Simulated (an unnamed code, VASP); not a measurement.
Two plane-wave programs on Ni

Contents of INCAR:

```
SYSTEM = Ni
ALGO = Normal
EDIFF = 1E-6
ENCUT = 520
ISIF = 2
ISMEAR = -1
LASPH = .TRUE.
LCHARG = .FALSE.
LREAL = .FALSE.
LWAVE = .FALSE.
NBANDS = 11
NELM = 60
PREC = Accurate
SIGMA = 0.1
```

The input KPOINTS:

```
k-points
0
G
  16 16 16
  0 0 0
```

File POSCAR:

```
Ni
1.0
    0.0000000000      1.7104399105      1.7104399105
    1.7104399105      0.0000000000      1.7104399105
    1.7104399105      1.7104399105      0.0000000000
Ni
1
Direct
    0.0000000000      0.0000000000      0.0000000000
```

Input for the unnamed code:

```yaml
crystal:
  lattice:
    - [0.0, 1.7104399105, 1.7104399105]
    - [1.7104399105, 0.0, 1.7104399105]
    - [1.7104399105, 1.7104399105, 0.0]
  atoms:
    - { symbol: Ni, position: [0.0, 0.0, 0.0] }
hamiltonian:
  xc: lda
  pseudopotentials:
    kind: paw
    paw:
      Ni: "pseudopotentials/Ni.paw"
basis:
  ecutwfc: 420
  fft_grid_basis: typed
kpoints:
  mp_grid: { grid: [16, 16, 16], shift: [0, 0, 0] }
magnetization:
  spin_polarized: false
scf:
  occupations: { method: fermi_dirac, width: 0.1 }
  lower_state_search: "off"
output:
  stress: true
  write_density: true
  write_potential: true
  elf: true
  volumetric_format: npy
```

Alike in both runs: task single point; functional LDA; k mesh 16 × 16 × 16; occupations fermi-dirac, width 0.1 eV; no spin polarisation.

```csv
,VASP,unnamed code
version,VASP 6.6.1,unnamed code
potentials or method,"VASP PAW LDA potentials, release 64 (Ni), cutoff 520 eV","plane waves (420 eV) with PAW, scalar-relativistic"
valence electrons in the cell,10,18
```

|  | VASP | unnamed code | unnamed code less VASP |
| --- | --- | --- | --- |
| pressure (GPa) | 0.1 | 0.1 | +0.06 |

LDA's correlation is that of Perdew and Zunger in VASP and of Perdew and Wang (1992) in the unnamed code. VASP's potentials hold 10 valence electrons a cell and the unnamed code's 18, so a difference there can come from the potentials and not from the codes.

Run times:

|  | unnamed code | VASP |
| --- | --- | --- |
| wall time | 1.3 s | not given |
| run on | 2 threads | 1 core |
| processor | Arm Neoverse V1 | Intel Xeon 6975P-C |
| launch command | `dft run input.yaml --threads 2 --pin off --max-ram 5120MiB --backend cpu --events-out ev --progress --plain --runs-dir out` | `mpirun -np 1 vasp_std > vasp.out` |

Each time is that of a single run on a host shared with other jobs, which can slow it. A time includes anything else that the run computed. The unnamed code was a development build.
